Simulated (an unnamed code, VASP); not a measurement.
# Two plane-wave programs on LiB4O2

```
Li B O
1.0
    -1.57110    1.57110    5.12399
     1.57110   -1.57110    5.12399
     1.57110    1.57110   -5.12399
Li B O
1 4 2
Direct
  0.00000 0.00000 0.00000
  0.50000 0.00000 0.50000
  0.00000 0.50000 0.50000
  0.15331 0.15331 0.00000
  0.84669 0.84669 0.00000
  0.35377 0.35377 0.00000
  0.64623 0.64623 0.00000
```

Alike in both runs: task relaxation of cell and atoms; functional PBE; k mesh 8 × 8 × 8; occupations gaussian, width 0.1 eV; no spin polarisation.

|  | VASP | unnamed code |
| --- | --- | --- |
| version | VASP 6.6.1 | unnamed code |
| potentials or method | VASP PAW PBE potentials, release 64 (Li_sv, B, O) | scalar-relativistic, plane waves, PAW |
| plane-wave cutoff (eV) | 600 | 420 |
| valence electrons in the cell | 27 | 27 |

```csv
,VASP,unnamed code,unnamed code less VASP
"gap on the k mesh at the Fermi level, each at its own relaxed structure (eV)",none,none,-
relaxed volume (Å³/atom),11.47,12.85,+1.387
relaxed length of the cell vector where the two differ most in proportion (Å),6.113,6.190,+0.0762
```

A gap of «none» marks a metal or a gap that the smearing closes. One of these differences is far larger than is usual between the two programs; its cause wasn't traced.

Noted on VASP's run: the cutoff is under 1.25 times that of the potentials, so the pressure is a little rough; the volume moved by over 15 %.

Cost of the runs:

|  | VASP | unnamed code |
| --- | --- | --- |
| wall time | not given | 65 s |
| run on | 1 core | 1 thread |
| processor | Intel Xeon 6975P-C (Granite Rapids) | Intel Xeon 6975P-C (Granite Rapids) |
| launch command | `mpirun -np 1 vasp_std > vasp.out` | `dft run input.yaml --threads 1 --pin off --max-ram 2560MiB --backend cpu --events-out ev --progress --plain --runs-dir out` |

Each time is that of a single run on a shared host, so it is rough. The unnamed code's time covers its whole relaxation, of 25 steps. The unnamed code was a development build.
